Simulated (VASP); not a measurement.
## SnPb2O3: single point with PBE

The system is SnPb2O3.

```
Sn Pb O
1.0
     3.90251    0.00000    0.00000
     0.00000    3.90251    0.00000
     0.00000    0.00000   15.39672
Sn Pb O
2 4 6
Direct
  0.50000 0.50000 0.07532
  0.50000 0.50000 0.40866
  0.50000 0.50000 0.74199
  0.00000 0.00000 0.25801
  0.00000 0.00000 0.59134
  0.00000 0.00000 0.92468
  0.50000 0.00000 0.00000
  0.50000 0.00000 0.33333
  0.50000 0.00000 0.66667
  0.00000 0.50000 0.00000
  0.00000 0.50000 0.33333
  0.00000 0.50000 0.66667
```

```yaml
Program: VASP 6.6.1
Task: single point
Functional: PBE
Potentials_or_basis: VASP PAW PBE potentials, release 64 (Sn_d, Pb_d, O)
Cutoff: 520 eV
k_mesh: 4 × 4 × 1
Occupations: gaussian, width 0.1 eV
Spin: no spin polarisation
```

* Pressure: 6.1 GPa
* Largest force: 1.689 eV/Å
* Band gap on the k mesh: 1.10 eV (least direct gap 1.75 eV)

Forces in eV/Å, atoms in the order of the input:
```
Sn   0.000  0.000 -0.270
Sn   0.000  0.000 -0.284
Pb   0.000  0.000  1.233
Pb   0.000  0.000 -1.588
Pb   0.000  0.000 -1.689
Pb   0.000  0.000 -1.539
O    0.000  0.000  0.938
O    0.000  0.000  0.935
O    0.000  0.000  0.195
O    0.000  0.000  0.938
O    0.000  0.000  0.935
O    0.000  0.000  0.195
```

Stress tensor (GPa, compression positive):
```
6.52 0.00 0.00
0.00 6.52 0.00
0.00 0.00 5.37
```

Levels at points of the mesh, in eV from the valence-band top:
| k point | band 56 | band 57 | band 58 | band 59 | band 60 | band 61 | band 62 | band 63 | band 64 | band 65 |
| --- | --- | --- | --- | --- | --- | --- | --- | --- | --- | --- |
| (0.00, 0.00, 0.00) | -2.02 | -2.02 | -1.01 | -0.85 | 0.00 | 1.74 | 1.86 | 2.16 | 4.06 | 4.06 |
| (0.50, 0.00, 0.00) | -1.90 | -1.57 | -1.43 | -1.37 | -1.24 | 2.67 | 2.83 | 2.86 | 3.08 | 3.14 |
| (0.50, 0.50, 0.00) | -1.70 | -1.53 | -1.47 | -1.35 | -1.34 | 1.10 | 1.10 | 2.33 | 2.33 | 2.39 |

Wall time 3.3 min on 1 thread of Intel(R) Xeon(R) Platinum 8488C (Sapphire Rapids), with other jobs on the host, peak memory 0.37 GiB.

Caveat: the cell stands under pressure; spin-orbit coupling is left out, which moves the levels of the heavy elements; forces of over 1 eV/Å act on the atoms, so gaps and moduli don't describe the material at rest. A k mesh can miss the band edges.
